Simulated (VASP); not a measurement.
# TiO2 (P3_121) in VASP: a series of runs

TiO2 is run at these levels: r2SCAN; tasks: single point.

All numbers are computed with VASP 6.6.1; they aren't measurements. Logs are shortened: lines on timing, memory, paths and dates and some standing lists are left out, and cuts for length are marked.

## Step 1: The cell of the first run

The structure is trigonal, space group P3_121 (No. 152). The conventional cell has a = 5.562 Å, b = 5.562 Å, c = 6.060 Å, α = 90.00°, β = 90.00°, γ = 120.00°. Within 2.4 Å of Ti (site symmetry 2) lie 4 O at 1.81 Å. O (site symmetry 1) has 2 Ti at 1.81 Å within 2.4 Å.

## Step 2: Single point, r2SCAN

POSCAR reads:

```
TiO2
1.0
    5.5619878339      0.0000000000      0.0000000000
   -2.7809939170      4.8168227597      0.0000000000
    0.0000000000      0.0000000000      6.0602250626
Ti O
3 6
Direct
    0.4661652025      0.0000000000      0.3333333333
    0.0000000000      0.4661652025      0.6666666667
    0.5338347975      0.5338347975      0.0000000000
    0.4189423308      0.2717377456      0.2136010424
    0.7282622544      0.1472045851      0.5469343757
    0.8527954149      0.5810576692      0.8802677091
    0.2717377456      0.4189423308      0.7863989576
    0.1472045851      0.7282622544      0.4530656243
    0.5810576692      0.8527954149      0.1197322909
```

INCAR.step1 reads:

```
ALGO     = Normal         # electronic algorithm
EDIFF    = 1E-4           # SCF threshold, eV
ENCUT    = 520            # plane-wave cutoff, eV
GGA      = PE             # functional
ISMEAR   = 0              # smearing method
LASPH    = True           # aspherical terms in the spheres
LCHARG   = False          # write CHGCAR
LREAL    = False          # projectors in reciprocal space
LWAVE    = True           # write WAVECAR
NBANDS   = 46             # bands
NELM     = 60             # most SCF steps
PREC     = Accurate       # precision mode
SIGMA    = 0.02           # smearing width, eV
```

INCAR.step2 reads:

```
ALGO     = Normal         # electronic algorithm
EDIFF    = 1E-7           # SCF threshold, eV
ENCUT    = 520            # plane-wave cutoff, eV
ISIF     = 2              # what is computed and relaxed
ISMEAR   = 0              # smearing method
ISTART   = 1            
LASPH    = True           # aspherical terms in the spheres
LCHARG   = False          # write CHGCAR
LMIXTAU  = True         
LREAL    = False          # projectors in reciprocal space
LWAVE    = False          # write WAVECAR
METAGGA  = R2SCAN         # meta-GGA
NBANDS   = 46             # bands
NELM     = 60             # most SCF steps
PREC     = Accurate       # precision mode
SIGMA    = 0.02           # smearing width, eV
```

KPOINTS reads:

```
k-points
0
Gamma
  6 6 4
```

Potentials or basis: VASP PAW PBE potentials, release 64 (Ti_sv, O).

Started as:

```sh
cat potpaw_PBE.64/Ti_sv/POTCAR potpaw_PBE.64/O/POTCAR > POTCAR
cp INCAR.step1 INCAR
mpirun -np 1 vasp_std > vasp.out
cp INCAR.step2 INCAR
mpirun -np 1 vasp_std > vasp.out
```

OUTCAR:

```text
EDIFF = 1E-7
   ENCUT = 520
   ISIF = 2
   ISMEAR = 0
   ISTART = 1
   LASPH = True
   LREAL = False
   METAGGA = R2SCAN
   NELM = 60
   PREC = Accurate

 ion  position               nearest neighbor table
   1  0.466  0.000  0.333-   4 1.81   8 1.81   9 1.81   5 1.81
   2  0.000  0.466  0.667-   7 1.81   5 1.81   6 1.81   8 1.81
   3  0.534  0.534  0.000-   6 1.81   9 1.81   7 1.81   4 1.81
   4  0.419  0.272  0.214-   1 1.81   3 1.81
   5  0.728  0.147  0.547-   2 1.81   1 1.81
   6  0.853  0.581  0.880-   3 1.81   2 1.81
   7  0.272  0.419  0.786-   2 1.81   3 1.81
   8  0.147  0.728  0.453-   1 1.81   2 1.81
   9  0.581  0.853  0.120-   3 1.81   1 1.81

  LATTYP: Found a hexagonal cell.
 ALAT       =     5.5619878339
 C/A-ratio  =     1.0895789857

  Lattice vectors:

 A1 = (   5.5619878339,   0.0000000000,   0.0000000000)
 A2 = (  -2.7809939170,   4.8168227597,   0.0000000000)
 A3 = (   0.0000000000,   0.0000000000,   6.0602250626)

Analysis of symmetry for initial positions (statically):
=====================================================================
 Subroutine PRICEL returns:
 Original cell was already a primitive cell.

 Routine SETGRP: Setting up the symmetry group for a
 hexagonal supercell.

 Subroutine GETGRP returns: Found  6 space group operations
 (whereof  2 operations were pure point group operations)
 out of a pool of 24 trial point group operations.

The static configuration has the point symmetry C_2 .
 The point group associated with its full space group is D_3 .

Analysis of symmetry for dynamics (positions and initial velocities):
=====================================================================
 Subroutine PRICEL returns:
 Original cell was already a primitive cell.

 Routine SETGRP: Setting up the symmetry group for a
 hexagonal supercell.

 Subroutine GETGRP returns: Found  6 space group operations
 (whereof  2 operations were pure point group operations)
 out of a pool of 24 trial point group operations.

The dynamic configuration has the point symmetry C_2 .
 The point group associated with its full space group is D_3 .

 Subroutine INISYM returns: Found  6 space group operations
 (whereof  2 operations are pure point group operations),
 and found     1 'primitive' translations

----------------------------------------------------------------------------------------

                                     Primitive cell

  volume of cell :     162.3602

  direct lattice vectors                    reciprocal lattice vectors
     5.561987834  0.000000000  0.000000000     0.179791835  0.103802864  0.000000000
    -2.780993917  4.816822760  0.000000000     0.000000000  0.207605729  0.000000000
     0.000000000  0.000000000  6.060225063     0.000000000  0.000000000  0.165010373

  length of vectors
     5.561987834  5.561987834  6.060225063     0.207605729  0.207605729  0.165010373

  position of ions in fractional coordinates (direct lattice)
     0.466165203  0.000000000  0.333333333
     1.000000000  0.466165203  0.666666667
     0.533834797  0.533834797  0.000000000
     0.418942331  0.271737746  0.213601042
     0.728262254  0.147204585  0.546934376
     0.852795415  0.581057669  0.880267709
     0.271737746  0.418942331  0.786398958
     0.147204585  0.728262254  0.453065624
     0.581057669  0.852795415  0.119732291

  ion indices of the primitive-cell ions
   primitive index   ion index
                 1           1
                 2           2
                 3           3
                 4           4
                 5           5
                 6           6
                 7           7
                 8           8
                 9           9

----------------------------------------------------------------------------------------

 KPOINTS: k-points

Automatic generation of k-mesh.
 Grid dimensions read from file:
 generate k-points for:    6    6    4

 Generating k-lattice:

  Cartesian coordinates                     Fractional coordinates (reciprocal lattice)
     0.029965306  0.017300477  0.000000000     0.166666667 -0.000000000  0.000000000
     0.000000000  0.034600955  0.000000000     0.000000000  0.166666667  0.000000000
     0.000000000  0.000000000  0.041252593     0.000000000  0.000000000  0.250000000

  Length of vectors
     0.034600955  0.034600955  0.041252593

  Shift w.r.t. Gamma in fractional coordinates (k-lattice)
     0.000000000  0.000000000  0.000000000

 Subroutine IBZKPT returns following result:
 ===========================================

 Found     24 irreducible k-points:

 Following reciprocal coordinates:
            Coordinates               Weight
  0.000000  0.000000  0.000000      1.000000
  0.166667  0.000000  0.000000      6.000000
  0.333333  0.000000  0.000000      6.000000
  0.500000  0.000000  0.000000      3.000000
  0.166667  0.166667  0.000000      6.000000
  0.333333  0.166667  0.000000     12.000000
[... 16 lines left out ...]
  0.333333  0.166667  0.500000     12.000000
  0.333333  0.333333  0.500000      2.000000
   k-points           NKPTS =     24   k-points in BZ     NKDIM =     24   number of bands    NBANDS=     46
   number of dos      NEDOS =    301   number of ions     NIONS =      9
   total plane-waves  NPLWV =  84672
   dimension x,y,z NGX =    42 NGY =   42 NGZ =   48
   dimension x,y,z NGXF=    84 NGYF=   84 NGZF=   96
   ions per type =               3   6
   NGX,Y,Z   is equivalent  to a cutoff of  12.55, 12.55, 13.17 a.u.
   NGXF,Y,Z  is equivalent  to a cutoff of  25.11, 25.11, 26.34 a.u.
 SYSTEM =  unknown system
   PREC   = accura    normal or accurate (medium, high low for compatibility)
   ISTART =      1    job   : 0-new  1-cont  2-samecut
   ICHARG =      0    charge: 1-file 2-atom 10-const
   ISPIN  =      1    spin polarized calculation?
   LNONCOLLINEAR =      F non collinear calculations
   LSORBIT =      F    spin-orbit coupling
   LASPH  =      T    aspherical Exc in radial PAW
   ENCUT  =  520.0 eV  38.22 Ry    6.18 a.u.  10.34 10.34 11.27*2*pi/ulx,y,z
   NELM   =     60;   NELMIN=  2; NELMDL=  0     # of ELM steps
   EDIFF  = 0.1E-06   stopping-criterion for ELM
   LREAL  =      F    real-space projection
   EDIFFG = 0.1E-05   stopping-criterion for IOM
   NSW    =      0    number of steps for IOM
   IBRION =     -1    ionic relax: 0-MD 1-quasi-New 2-CG
   NFREE  =      0    steps in history (QN), initial steepest desc. (CG)
   ISIF   =      2    stress and relaxation
   ISYM   =      2    0-nonsym 1-usesym 2-fastsym
   POTIM  = 0.5000    time-step for ionic-motion
   TEBEG  =    0.0;   TEEND  =   0.0 temperature during run
   PSTRESS=    0.0 pullay stress
   NELECT =      72.0000    total number of electrons
   NUPDOWN=      -1.0000    fix difference up-down
   EMIN   =  10.00;   EMAX   =-10.00  energy-range for DOS
   EFERMI =   0.00;   METHOD = LEGACY
   ISMEAR =     0;   SIGMA  =   0.02  broadening in eV -4-tet -1-fermi 0-gaus
   EFERMI_NEDOS =   21; number of points for ismear=-14 and -15
   IALGO  =     38    algorithm
   IMIX   =      4    mixing-type and parameters
     AMIX     =   0.40;   BMIX     =  1.00
     AMIX_MAG =   1.60;   BMIX_MAG =  1.00
  volume/ion in A,a.u.               =      18.04       121.74
  Fermi-wavevector in a.u.,A,eV,Ry     =   1.248416  2.359163 21.205244  1.558541
  Thomas-Fermi vector in A             =   2.382503
   LORBIT       =      0    0 simple, 1 ext, 2 COOP (PROOUT), +10 PAW based schemes
   METAGGA = R2SCAN    functional components
   LHFCALC =     F    Hartree Fock is set to
   AEXX    =    0.0000 exact exchange contribution
   IVDW    =     0    specifies the selected vdW correction
   LEPSILON=     F    determine dielectric tensor
   LRPA    =     F    only Hartree local field effects (RPA)
 non-spin polarized calculation
 Gauss-broadening in eV      SIGMA  =   0.02
  energy-cutoff  :      520.00
  volume of cell :      162.36
 maximum number of plane-waves:      4433
 NGX is ok and might be reduce to    42

 number of electron      72.0000000 magnetization

 Free energy of the ion-electron system (eV)
  ---------------------------------------------------
  ext. energy  EPLUGINS =         0.00000000
  ---------------------------------------------------
  free energy    TOTEN  =      -103.44098015 eV

  energy without entropy =     -103.44098015  energy(sigma->0) =     -103.44098015

 E-fermi :  -1.2182     XC(G=0):  -8.5916

 val. band max:       -1.3521200321   @ k =   0.0000   0.0000   0.5000
 cond. band min:       2.6991193812   @ k =   0.0000   0.0000   0.5000
 fundamental gap:      4.0512394133
 Fermi energy:        -1.2182128486

 k-point     1 :       0.0000    0.0000    0.0000
  band No.  band energies     occupation
      1     -58.7554      2.00000
      2     -58.7413      2.00000
      3     -58.7413      2.00000
      4     -34.1645      2.00000
      5     -34.1290      2.00000
      6     -34.1290      2.00000
[... 38 lines left out ...]
     45       4.7474      0.00000
     46       5.2600      0.00000

 k-point     2 :       0.1667    0.0000    0.0000
  band No.  band energies     occupation
      1     -58.7545      2.00000
      2     -58.7421      2.00000
      3     -58.7412      2.00000
      4     -34.1628      2.00000
      5     -34.1344      2.00000
      6     -34.1331      2.00000
[... 38 lines left out ...]
     45       5.0142      0.00000
     46       5.2488      0.00000

 k-point     3 :       0.3333    0.0000    0.0000
  band No.  band energies     occupation
      1     -58.7524      2.00000
      2     -58.7442      2.00000
      3     -58.7412      2.00000
      4     -34.1589      2.00000
      5     -34.1432      2.00000
      6     -34.1391      2.00000
[... 1018 lines left out ...]
     45       4.9074      0.00000
     46       5.3631      0.00000

 k-point    24 :       0.3333    0.3333    0.5000
  band No.  band energies     occupation
      1     -58.7507      2.00000
      2     -58.7436      2.00000
      3     -58.7436      2.00000
      4     -34.1654      2.00000
      5     -34.1391      2.00000
      6     -34.1391      2.00000
[... 38 lines left out ...]
     45       4.7985      0.00000
     46       5.3169      0.00000

------------------------ aborting loop because EDIFF is reached ----------------------------------------

  FORCE on cell =-STRESS in cart. coord.  units (eV):
  Direction    XX          YY          ZZ          XY          YZ          ZX
  --------------------------------------------------------------------------------------
  -------------------------------------------------------------------------------------
  Total        0.7456773      0.7456773      0.7805375     -0.0000000     -0.0000000      0.0000000
  in kB        7.3583770      7.3583770      7.7023797     -0.0000000     -0.0000000      0.0000000
  external PRESSURE =       7.4730446 kB  Pullay stress =       0.0000000 kB

 VOLUME and BASIS-vectors are now :
 -----------------------------------------------------------------------------
  energy-cutoff  :      520.00
  volume of cell :      162.36
      direct lattice vectors                 reciprocal lattice vectors
     5.561987834  0.000000000  0.000000000     0.179791835  0.103802864  0.000000000
    -2.780993917  4.816822760  0.000000000     0.000000000  0.207605729  0.000000000
     0.000000000  0.000000000  6.060225063     0.000000000  0.000000000  0.165010373

 POSITION                                       TOTAL-FORCE (eV/Angst)
 -----------------------------------------------------------------------------------
      2.59281      0.00000      2.02008        -0.013525      0.000000     -0.000000
     -1.29640      2.24544      4.04015         0.006762     -0.011713     -0.000000
      1.48459      2.57139      0.00000         0.006762      0.011713     -0.000000
      1.57445      1.30891      1.29447        -0.054650      0.001569      0.038373
      3.64121      0.70906      3.31455         0.025967     -0.048113      0.038373
      3.12732      2.79885      5.33462         0.028684      0.046544      0.038373
      0.34633      2.01797      4.76575         0.028684     -0.046544     -0.038373
     -1.20654      3.50791      2.74568        -0.054650     -0.001569     -0.038373
      0.86022      4.10776      0.72560         0.025967      0.048113     -0.038373
 -----------------------------------------------------------------------------------
    total drift:                                0.000001      0.000001      0.000000

  FREE ENERGIE OF THE ION-ELECTRON SYSTEM (eV)
  ---------------------------------------------------
  free  energy   TOTEN  =      -103.4409801512 eV

  energy  without entropy=     -103.4409801512  energy(sigma->0) =     -103.44098015
```

It took 35 min on 1 thread of Intel Xeon 8259CL, shared host; peak memory 0.39 GiB.

What came out:

- Free energy: -103.4410 eV
- Pressure: 0.7 GPa
- Largest force: 0.067 eV/Å
- Band gap on the k mesh: 4.05 eV

Forces on the atoms (eV/Å):
```
Ti  -0.014  0.000  0.000
Ti   0.007 -0.012  0.000
Ti   0.007  0.012  0.000
O   -0.055  0.002  0.038
O    0.026 -0.048  0.038
O    0.029  0.047  0.038
O    0.029 -0.047 -0.038
O   -0.055 -0.002 -0.038
O    0.026  0.048 -0.038
```

Levels at points of the mesh, in eV from the valence-band top:
| k point | band 33 | band 34 | band 35 | band 36 | band 37 | band 38 | band 39 | band 40 |
| --- | --- | --- | --- | --- | --- | --- | --- | --- |
| (0.00, 0.00, 0.00) | -0.83 | -0.33 | -0.31 | -0.31 | 4.11 | 4.66 | 4.66 | 5.09 |
| (0.50, 0.00, 0.00) | -0.81 | -0.79 | -0.20 | -0.03 | 4.32 | 4.33 | 4.63 | 5.28 |
| (0.00, 0.00, 0.50) | -0.62 | -0.05 | -0.05 | 0.00 | 4.05 | 4.45 | 4.45 | 4.83 |
| (0.50, 0.00, 0.50) | -0.74 | -0.44 | -0.30 | -0.25 | 4.59 | 4.82 | 4.87 | 5.31 |

Caveat: the PAW data sets were made with another functional, which shifts forces and pressure a little. A k mesh can miss the band edges.

[end of part 1 of 2]
